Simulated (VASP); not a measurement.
# Ga16HN16 (a cell with a defect) in VASP: a series of runs

The runs below take Ga16HN16 (a cell with a defect) through single point, with PBE.

Everything below comes from runs of VASP 6.6.1. Logs are shortened: lines on timing, memory, paths and dates and some standing lists are left out, and cuts for length are marked.

## 1. The cell of the first run

The cell holds a defect, 33 atoms: a = 6.437 Å, b = 6.437 Å, c = 10.487 Å, α = 90.00°, β = 90.00°, γ = 120.00°.

## 2. Single point, PBE

Contents of INCAR:

```
SYSTEM = Ga16HN16
ALGO = Normal
EDIFF = 1E-6
ENCUT = 520
GGA = PE
GGA_COMPAT = .FALSE.
ISIF = 2
ISMEAR = -1
LASPH = .TRUE.
LCHARG = .FALSE.
LREAL = Auto
LWAVE = .FALSE.
NBANDS = 166
NELECT = 290.0
NELM = 120
PREC = Accurate
SIGMA = 0.01
```

Contents of KPOINTS:

```
k-points
0
G
  1 1 1
  0 0 0
```

Contents of POSCAR:

```
Ga16HN16
1.0
    6.4372426900      0.0000000000      0.0000000000
   -3.2186213500      5.5748157000      0.0000000000
    0.0000000000      0.0000000000     10.4870679900
Ga N H
16 16 1
Direct
    0.3324269004      0.1659007310      0.2516272425
    0.1675285648      0.3342521260      0.5014549353
    0.3273427969      0.1633680913      0.7548874488
    0.1642011833      0.3279984664      0.9975517475
    0.3339217832      0.6666629356      0.2473217493
    0.1675083272      0.8326542526      0.5014597030
    0.3338929270      0.6666530698      0.7498584931
    0.1641260458      0.8356143504      0.9975435470
    0.8341891405      0.1660962532      0.2516140834
    0.6668700604      0.3331085905      0.5019622267
    0.8368753727      0.1634500671      0.7549703127
    0.6663170511      0.3328144103      1.0089153622
    0.8341729414      0.6674365935      0.2516098878
    0.6662299173      0.8327943469      0.5014628498
    0.8368331825      0.6727347058      0.7549732687
    0.6731526599      0.8362459408      0.9974266411
    0.3318609242      0.1656182105      0.4381866318
    0.1664336392      0.3321874838      0.1856032594
    0.3446706006      0.1720442525      0.9416515664
    0.1685837643      0.3363510295      0.6868213315
    0.3339309984      0.6666683169      0.4340126339
    0.1664060546      0.8336315046      0.1855965845
    0.3342468524      0.6668613278      0.9365079934
    0.1685542476      0.8316195996      0.6868297227
    0.8345188036      0.1658402806      0.4381823408
    0.6666816181      0.3330076006      0.1980745240
    0.8276968375      0.1728828453      0.9416992442
    0.6668220305      0.3330815044      0.6879419497
    0.8345005849      0.6680201105      0.4381792894
    0.6685409619      0.8339509771      0.1855356523
    0.8276328243      0.6541071842      0.9416964789
    0.6641746142      0.8317670484      0.6867969204
   -0.0005138550     -0.0006952696     -0.1245112553
```

Potentials or basis: VASP PAW PBE potentials, release 64 (Ga_d, N, H).

Run with:

```console
$ cat potpaw_PBE.64/Ga_d/POTCAR potpaw_PBE.64/N/POTCAR potpaw_PBE.64/H/POTCAR > POTCAR
$ mpirun -np 1 vasp_gam > vasp.out
```

OUTCAR:

```text
SYSTEM = Ga16HN16
   EDIFF = 1E-6
   ENCUT = 520
   GGA = PE
   ISIF = 2
   ISMEAR = -1
   LASPH = .TRUE.
   LREAL = Auto
   NELECT = 290.0
   NELM = 120
   PREC = Accurate

 ion  position               nearest neighbor table
   1  0.332  0.166  0.252-  26 1.95  17 1.96  22 1.98  18 1.98
   2  0.168  0.334  0.501-  20 1.94  17 1.97  25 1.97  21 1.98
   3  0.327  0.163  0.755-  19 1.96  24 1.98  20 1.98  28 2.02
   4  0.164  0.328  0.998-  19 1.97  27 1.97  18 1.97  23 1.99
   5  0.334  0.667  0.247-  21 1.96  18 1.97  22 1.97  30 1.97
   6  0.168  0.833  0.501-  24 1.94  17 1.97  29 1.97  21 1.98
[... 24 lines left out ...]
  31  0.828  0.654  0.942-  12 1.92  15 1.96   8 1.97  16 1.97
  32  0.664  0.832  0.687-  14 1.94   7 1.96  11 1.98  15 1.98
  33  0.999  0.999  0.875-

  LATTYP: Found a hexagonal cell.
 ALAT       =     6.4372426900
 C/A-ratio  =     1.6291242221

  Lattice vectors:

 A1 = (   6.4372426900,   0.0000000000,   0.0000000000)
 A2 = (  -3.2186213500,   5.5748157000,   0.0000000000)
 A3 = (   0.0000000000,   0.0000000000,  10.4870679900)

Analysis of symmetry for initial positions (statically):
=====================================================================
 Subroutine PRICEL returns:
 Original cell was already a primitive cell.

 Routine SETGRP: Setting up the symmetry group for a
 hexagonal supercell.

 Subroutine GETGRP returns: Found  1 space group operations
 (whereof  1 operations were pure point group operations)
 out of a pool of 24 trial point group operations.

The static configuration has the point symmetry C_1 .

Analysis of symmetry for dynamics (positions and initial velocities):
=====================================================================
 Subroutine PRICEL returns:
 Original cell was already a primitive cell.

 Routine SETGRP: Setting up the symmetry group for a
 hexagonal supercell.

 Subroutine GETGRP returns: Found  1 space group operations
 (whereof  1 operations were pure point group operations)
 out of a pool of 24 trial point group operations.

The dynamic configuration has the point symmetry C_1 .

 Subroutine INISYM returns: Found  1 space group operations
 (whereof  1 operations are pure point group operations),
 and found     1 'primitive' translations

----------------------------------------------------------------------------------------

                                     Primitive cell

  volume of cell :     376.3436

  direct lattice vectors                    reciprocal lattice vectors
     6.437242690  0.000000000  0.000000000     0.155346015  0.089689064  0.000000000
    -3.218621350  5.574815700  0.000000000     0.000000000  0.179378127  0.000000000
     0.000000000  0.000000000 10.487067990     0.000000000  0.000000000  0.095355537

  length of vectors
     6.437242690  6.437242693 10.487067990     0.179378127  0.179378127  0.095355537

  position of ions in fractional coordinates (direct lattice)
     0.332426900  0.165900731  0.251627242
     0.167528565  0.334252126  0.501454935
     0.327342797  0.163368091  0.754887449
     0.164201183  0.327998466  0.997551747
     0.333921783  0.666662936  0.247321749
     0.167508327  0.832654253  0.501459703
[... 25 lines left out ...]
     0.664174614  0.831767048  0.686796920
     0.999486145  0.999304730  0.875488745

  ion indices of the primitive-cell ions
   primitive index   ion index
                 1           1
                 2           2
                 3           3
                 4           4
                 5           5
                 6           6
[... 25 lines left out ...]
                32          32
                33          33

----------------------------------------------------------------------------------------

 KPOINTS: k-points

Automatic generation of k-mesh.
 Grid dimensions read from file:
 generate k-points for:    1    1    1

 Generating k-lattice:

  Cartesian coordinates                     Fractional coordinates (reciprocal lattice)
     0.155346015  0.089689064  0.000000000     1.000000000 -0.000000000  0.000000000
     0.000000000  0.179378127  0.000000000     0.000000000  1.000000000  0.000000000
     0.000000000  0.000000000  0.095355537     0.000000000  0.000000000  1.000000000

  Length of vectors
     0.179378127  0.179378127  0.095355537

  Shift w.r.t. Gamma in fractional coordinates (k-lattice)
     0.000000000  0.000000000  0.000000000

 Subroutine IBZKPT returns following result:
 ===========================================

 Found      1 irreducible k-points:

 Following reciprocal coordinates:
            Coordinates               Weight
  0.000000  0.000000  0.000000      1.000000
   k-points           NKPTS =      1   k-points in BZ     NKDIM =      1   number of bands    NBANDS=    166
   number of dos      NEDOS =    301   number of ions     NIONS =     33
   total plane-waves  NPLWV = 184320
   dimension x,y,z NGX =    48 NGY =   48 NGZ =   80
   dimension x,y,z NGXF=    96 NGYF=   96 NGZF=  160
   ions per type =              16  16   1
   NGX,Y,Z   is equivalent  to a cutoff of  12.40, 12.40, 12.68 a.u.
   NGXF,Y,Z  is equivalent  to a cutoff of  24.79, 24.79, 25.36 a.u.
 SYSTEM =  Ga16HN16
   PREC   = accura    normal or accurate (medium, high low for compatibility)
   ISTART =      0    job   : 0-new  1-cont  2-samecut
   ICHARG =      2    charge: 1-file 2-atom 10-const
   ISPIN  =      1    spin polarized calculation?
   LNONCOLLINEAR =      F non collinear calculations
   LSORBIT =      F    spin-orbit coupling
   LASPH  =      T    aspherical Exc in radial PAW
   ENCUT  =  520.0 eV  38.22 Ry    6.18 a.u.  11.97 11.97 19.50*2*pi/ulx,y,z
   NELM   =    120;   NELMIN=  2; NELMDL= -5     # of ELM steps
   EDIFF  = 0.1E-05   stopping-criterion for ELM
   LREAL  =      T    real-space projection
   EDIFFG = 0.1E-04   stopping-criterion for IOM
   NSW    =      0    number of steps for IOM
   IBRION =     -1    ionic relax: 0-MD 1-quasi-New 2-CG
   NFREE  =      0    steps in history (QN), initial steepest desc. (CG)
   ISIF   =      2    stress and relaxation
   ISYM   =      2    0-nonsym 1-usesym 2-fastsym
   POTIM  = 0.5000    time-step for ionic-motion
   TEBEG  =    0.0;   TEEND  =   0.0 temperature during run
   PSTRESS=    0.0 pullay stress
   NELECT =     290.0000    total number of electrons
   NUPDOWN=      -1.0000    fix difference up-down
   EMIN   =  10.00;   EMAX   =-10.00  energy-range for DOS
   EFERMI =   0.00;   METHOD = LEGACY
   ISMEAR =    -1;   SIGMA  =   0.01  broadening in eV -4-tet -1-fermi 0-gaus
   EFERMI_NEDOS =   21; number of points for ismear=-14 and -15
   IALGO  =     38    algorithm
   IMIX   =      4    mixing-type and parameters
     AMIX     =   0.40;   BMIX     =  1.00
     AMIX_MAG =   1.60;   BMIX_MAG =  1.00
  volume/ion in A,a.u.               =      11.40        76.96
  Fermi-wavevector in a.u.,A,eV,Ry     =   1.500880  2.836252 30.649043  2.252641
  Thomas-Fermi vector in A             =   2.612323
   LORBIT       =      0    0 simple, 1 ext, 2 COOP (PROOUT), +10 PAW based schemes
   GGA     = PE    functional components
   LHFCALC =     F    Hartree Fock is set to
   AEXX    =    0.0000 exact exchange contribution
   IVDW    =     0    specifies the selected vdW correction
   LEPSILON=     F    determine dielectric tensor
   LRPA    =     F    only Hartree local field effects (RPA)
 non-spin polarized calculation
  energy-cutoff  :      520.00
  volume of cell :      376.34
 maximum number of plane-waves:      5057
 NGX is ok and might be reduce to    48
   NGX = 23   NGY = 23   NGZ = 39

 number of electron     289.9999962 magnetization

 Free energy of the ion-electron system (eV)
  ---------------------------------------------------
  ext. energy  EPLUGINS =         0.00000000
  ---------------------------------------------------
  free energy    TOTEN  =      -176.19818917 eV

  energy without entropy =     -176.19818917  energy(sigma->0) =     -176.19818917

 E-fermi :   6.1468     XC(G=0): -11.5391

 val. band max:        5.8701063853   @ k =   0.0000   0.0000   0.0000
 cond. band min:       7.2181173854   @ k =   0.0000   0.0000   0.0000
 fundamental gap:      1.3480110001
 Fermi energy:         6.1468009281

 k-point     1 :       0.0000    0.0000    0.0000
  band No.  band energies     occupation
      1     -10.5364      2.00000
      2     -10.0446      2.00000
      3     -10.0059      2.00000
      4      -9.8109      2.00000
      5      -9.8109      2.00000
      6      -9.8057      2.00000
[... 149 lines left out ...]
    156      10.0470      0.00000
    157      10.0472      0.00000
 [bands above 157 left out]

------------------------ aborting loop because EDIFF is reached ----------------------------------------

  FORCE on cell =-STRESS in cart. coord.  units (eV):
  Direction    XX          YY          ZZ          XY          YZ          ZX
  --------------------------------------------------------------------------------------
  -------------------------------------------------------------------------------------
  Total       27.9905074     28.0402163      5.3599470     -0.0367875      0.0032166      0.0093580
  in kB      119.1617499    119.3733716     22.8184741     -0.1566125      0.0136937      0.0398392
  external PRESSURE =      87.1178652 kB  Pullay stress =       0.0000000 kB

 VOLUME and BASIS-vectors are now :
 -----------------------------------------------------------------------------
  energy-cutoff  :      520.00
  volume of cell :      376.34
      direct lattice vectors                 reciprocal lattice vectors
     6.437242690  0.000000000  0.000000000     0.155346015  0.089689064  0.000000000
    -3.218621350  5.574815700  0.000000000     0.000000000  0.179378127  0.000000000
     0.000000000  0.000000000 10.487067990     0.000000000  0.000000000  0.095355537

 POSITION                                       TOTAL-FORCE (eV/Angst)
 -----------------------------------------------------------------------------------
      1.60594      0.92487      2.63883         0.009263      0.006422      0.044497
      0.00259      1.86339      5.25879        -0.000410      0.003747      0.019571
      1.58136      0.91075      7.91656        -0.103336     -0.061729      0.070860
      0.00130      1.82853     10.46139        -0.000710      0.033260      0.028428
      0.00380      3.71652      2.59368        -0.000139     -0.001150      0.036629
     -1.60171      4.64189      5.25884         0.004900     -0.003757      0.020023
[... 25 lines left out ...]
      1.59831      4.63695      7.20249        -0.037003     -0.021269     -0.017125
      3.21755      5.57094      9.18131         0.002274      0.004600     -1.408497
 -----------------------------------------------------------------------------------
    total drift:                                0.006744     -0.002025     -0.007348

  FREE ENERGIE OF THE ION-ELECTRON SYSTEM (eV)
  ---------------------------------------------------
  free  energy   TOTEN  =      -176.1981891745 eV

  energy  without entropy=     -176.1981891745  energy(sigma->0) =     -176.19818917
```

It took 2.4 min on 1 thread of Intel Xeon Platinum 8375C at 2.90GHz (Ice Lake), shared host; peak memory 0.42 GiB.

What came out:

| Property | Result |
| --- | --- |
| Free energy | -176.1982 eV |
| Largest force | 1.409 eV/Å |

Forces in eV/Å, atoms in the order of the input:
```
Ga   0.009  0.006  0.044
Ga   0.000  0.004  0.020
Ga  -0.103 -0.062  0.071
Ga  -0.001  0.033  0.028
Ga   0.000 -0.001  0.037
Ga   0.005 -0.004  0.020
Ga   0.000  0.000 -0.053
Ga   0.032 -0.016  0.028
Ga  -0.007  0.004  0.045
Ga   0.002  0.000  0.095
Ga   0.101 -0.060  0.069
Ga   0.004  0.004  0.083
Ga  -0.001 -0.011  0.044
Ga  -0.005 -0.004  0.018
Ga   0.000  0.120  0.068
Ga  -0.043 -0.021  0.032
N    0.006  0.004  0.038
N    0.001  0.001  0.026
N   -0.035 -0.019  0.139
N    0.000  0.038 -0.016
N   -0.002 -0.002 -0.022
N    0.002  0.000  0.025
N   -0.005 -0.004 -0.018
N    0.034 -0.020 -0.017
N   -0.005  0.002  0.037
N    0.002  0.002  0.101
N    0.054 -0.038  0.139
N    0.004  0.001  0.142
N   -0.001 -0.005  0.037
N   -0.005 -0.003  0.025
N   -0.006  0.065  0.140
N   -0.037 -0.021 -0.017
H    0.002  0.005 -1.408
```

Caveat: the k points lie up to 1.13 Å⁻¹ apart, too coarse for converged energies, forces and pressures; the cell carries a net charge on a neutralising background, which shifts energy and pressure; the cell is charged against a uniform background, so pressure and absolute levels hang on convention.

## 3. Single point, PBE

Contents of INCAR:

```
ALGO = Normal
EDIFF = 1E-6
ENCUT = 520
GGA = PE
GGA_COMPAT = False
ISIF = 2
ISMEAR = -1
LASPH = True
LCHARG = False
LREAL = Auto
LWAVE = False
NBANDS = 166
NELECT = 290.0
NELM = 120
PREC = Accurate
SIGMA = 0.01
```

Contents of KPOINTS:

```
k-points
0
Gamma
  1 1 1
```

Contents of POSCAR:

```
Ga16HN16
1.0
    6.4372426900      0.0000000000      0.0000000000
   -3.2186213500      5.5748157000      0.0000000000
    0.0000000000      0.0000000000     10.4870679900
Ga N H
16 16 1
Direct
    0.3340858409      0.1667576203      0.2524883983
    0.1684752159      0.3362286936      0.4997999446
    0.3200789262      0.1597543395      0.7538559879
    0.1658159047      0.3309085177      0.9998098620
    0.3336263963      0.6665273257      0.2475308640
    0.1684763086      0.8316759243      0.4997978467
    0.3336269345      0.6665284020      0.7465262939
    0.1658150507      0.8343366400      0.9998112923
    0.8333947730      0.1667594141      0.2524888751
    0.6669579229      0.3331957682      0.5070549752
    0.8403923982      0.1597615146      0.7538551297
    0.6669565054      0.3331920013      1.0057227635
    0.8333936125      0.6660643508      0.2524873494
    0.6639270320      0.8316795118      0.4997987049
    0.8404015460      0.6800823927      0.7538579904
    0.6692457786      0.8343384338      0.9998108156
    0.3339419998      0.1666858691      0.4387884206
    0.1663579678      0.3319935760      0.1870946200
    0.3389972905      0.1692127688      0.9424896462
    0.1713946142      0.3420712186      0.6832103126
    0.3336296826      0.6665276845      0.4309901494
    0.1663579033      0.8337927656      0.1870960503
    0.3336272035      0.6665289401      0.9357944479
    0.1714011033      0.8287518814      0.6832065938
    0.8334661711      0.1666912504      0.4387885160
    0.6669556390      0.3331918219      0.1941622770
    0.8309387890      0.1692158182      0.9424869763
    0.6669554150      0.3332000733      0.6936899815
    0.8334654951      0.6662074945      0.4387871810
    0.6681629721      0.8337974294      0.1870955735
    0.8309366046      0.6611506458      0.9424922208
    0.6580814648      0.8287613885      0.6832077380
    0.0002907208     -0.0001381212     -0.1842928836
```

Potentials or basis: VASP PAW PBE potentials, release 64 (Ga_d, N, H).

Run with:

```console
$ cat potpaw_PBE.64/Ga_d/POTCAR potpaw_PBE.64/N/POTCAR potpaw_PBE.64/H/POTCAR > POTCAR
$ mpirun -np 1 vasp_gam > vasp.out
```

Wall time 2.4 min (1 thread of Intel Xeon Platinum 8375C at 2.90GHz (Ice Lake), shared host); peak memory 0.41 GiB.

Results (log left out):

```
Free energy   : -176.7749 eV
Largest force : 0.017 eV/Å
```

Forces in eV/Å, atoms in the order of the input:
```
Ga   0.007  0.001  0.003
Ga   0.000  0.001  0.008
Ga  -0.003 -0.001 -0.001
Ga   0.000 -0.008 -0.002
Ga   0.001  0.000  0.005
Ga   0.000  0.000  0.009
Ga  -0.001  0.000 -0.017
Ga  -0.005  0.003 -0.003
Ga  -0.004  0.002  0.003
Ga  -0.001  0.000  0.004
Ga   0.002 -0.001 -0.001
Ga  -0.001  0.000 -0.001
Ga   0.002 -0.007  0.003
Ga  -0.001 -0.001  0.008
Ga  -0.001  0.003 -0.001
Ga   0.007  0.004 -0.002
N   -0.003 -0.001 -0.004
N    0.000  0.002 -0.002
N    0.003  0.002  0.007
N    0.000  0.011 -0.005
N    0.000  0.000 -0.010
N    0.001 -0.001 -0.002
N   -0.001  0.000 -0.001
N    0.009 -0.005 -0.004
N    0.003 -0.001 -0.004
N    0.000  0.000  0.000
N   -0.004  0.002  0.007
N    0.000  0.000 -0.005
N    0.000  0.003 -0.004
N   -0.002 -0.001 -0.002
N    0.000 -0.004  0.007
N   -0.009 -0.005 -0.005
H    0.000  0.000  0.011
```

Levels at points of the mesh, in eV from the Fermi level:
```
           k point  band 143  band 144  band 145  band 146  band 147  band 148
(0.00, 0.00, 0.00)     -0.27     -0.27     -0.26      1.52      3.42      3.47
```

Caveat: the k points lie up to 1.13 Å⁻¹ apart, too coarse for converged energies, forces and pressures; the cell carries a net charge on a neutralising background, which shifts energy and pressure; the cell is charged against a uniform background, so pressure and absolute levels hang on convention.
